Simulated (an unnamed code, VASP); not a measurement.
# LiNbO3 in VASP and in the unnamed code

File INCAR:

```
PREC = Accurate
ENCUT = 520
EDIFF = 1E-7
ISMEAR = 0
SIGMA = 0.05
LREAL = False
LASPH = True
NELM = 60
ALGO = Normal
ISIF = 2
LWAVE = False
LCHARG = False
GGA = PE
NBANDS = 45
```

KPOINTS

```
regular mesh
0
Gamma
  6 6 6
```

The input POSCAR:

```
LiNbO3
1.0
    2.5948427099      1.4981331371      4.6721811297
   -2.5948427099      1.4981331371      4.6721811297
    0.0000000000     -2.9962662741      4.6721811297
Li Nb O
2 2 6
Direct
    0.2787224385      0.2612966773      0.2974162881
    0.7816289705      0.7816289705      0.7816289705
    0.0004207091      0.0004207091      0.0004207091
    0.5004207091      0.5004207091      0.5004207091
    0.1105883052      0.3579662670      0.7210657481
    0.7210657481      0.1105883052      0.3579662670
    0.3579662670      0.7210657481      0.1105883052
    0.2210657481      0.8579662670      0.6105883052
    0.8579662670      0.6105883052      0.2210657481
    0.6105883052      0.2210657481      0.8579662670
```

Input for the unnamed code:

```yaml
crystal:
  lattice:
    - [2.5948427099, 1.4981331371, 4.6721811297]
    - [-2.5948427099, 1.4981331371, 4.6721811297]
    - [0.0, -2.9962662741, 4.6721811297]
  atoms:
    - { symbol: Li, position: [0.2787224385, 0.2612966773, 0.2974162881] }
    - { symbol: Li, position: [0.7816289705, 0.7816289705, 0.7816289705] }
    - { symbol: Nb, position: [0.0004207091, 0.0004207091, 0.0004207091] }
    - { symbol: Nb, position: [0.5004207091, 0.5004207091, 0.5004207091] }
    - { symbol: O, position: [0.1105883052, 0.357966267, 0.7210657481] }
    - { symbol: O, position: [0.7210657481, 0.1105883052, 0.357966267] }
    - { symbol: O, position: [0.357966267, 0.7210657481, 0.1105883052] }
    - { symbol: O, position: [0.2210657481, 0.857966267, 0.6105883052] }
    - { symbol: O, position: [0.857966267, 0.6105883052, 0.2210657481] }
    - { symbol: O, position: [0.6105883052, 0.2210657481, 0.857966267] }
basis:
  ecutwfc: 420
kpoints:
  mp_grid: { grid: [6, 6, 6] }
hamiltonian:
  xc: pbe
scf:
  occupations: { method: gaussian, width: 0.05 }
output:
  forces: true
  stress: true
  eigenvalues: true
  write_density: true
  write_potential: true
  elf: true
  volumetric_format: npy
```

Alike in both runs: task single point; functional PBE; k mesh 6 × 6 × 6; occupations gaussian, width 0.05 eV; no spin polarisation.

|  | VASP | unnamed code |
| --- | --- | --- |
| version | VASP 6.6.1 | unnamed code |
| potentials or method | VASP PAW PBE potentials, release 64 (Li_sv, Nb_sv, O) | scalar-relativistic, plane waves, PAW |
| plane-wave cutoff (eV) | 520 | 420 |
| valence electrons in the cell | 68 | 68 |

```csv
,VASP,unnamed code,unnamed code less VASP
gap on the k mesh at the Fermi level (eV),3.54,3.55,+0.014
least direct gap on the mesh (eV),3.56,3.58,+0.012
rms of the force components (eV/Å),0.074,0.072,-0.0018
```

Atom by atom the forces differ by 0.009 eV/Å (rms over components). The functional is the same, so the differences come from potentials, cutoffs and numerics.

Noted on VASP's run: the cutoff is under 1.25 times that of the potentials, so the pressure is a little rough.

How long it took:

|  | VASP | unnamed code |
| --- | --- | --- |
| wall time | not given | 65 s |
| run on | 1 core | 2 threads |
| processor | Intel Xeon 6975P-C (Granite Rapids) | Intel Xeon at 2.5 GHz (Skylake/Cascade Lake) |
| launch command | `mpirun -np 1 vasp_std > vasp.out` | `dft run input.yaml --threads 2 --pin off --max-ram 5120MiB --backend cpu --events-out ev --progress --plain --runs-dir out` |

Each run was timed once on a shared host, so it is rough. A time includes anything else that the run computed. The unnamed code was a development build. These times show the scale of the cost.
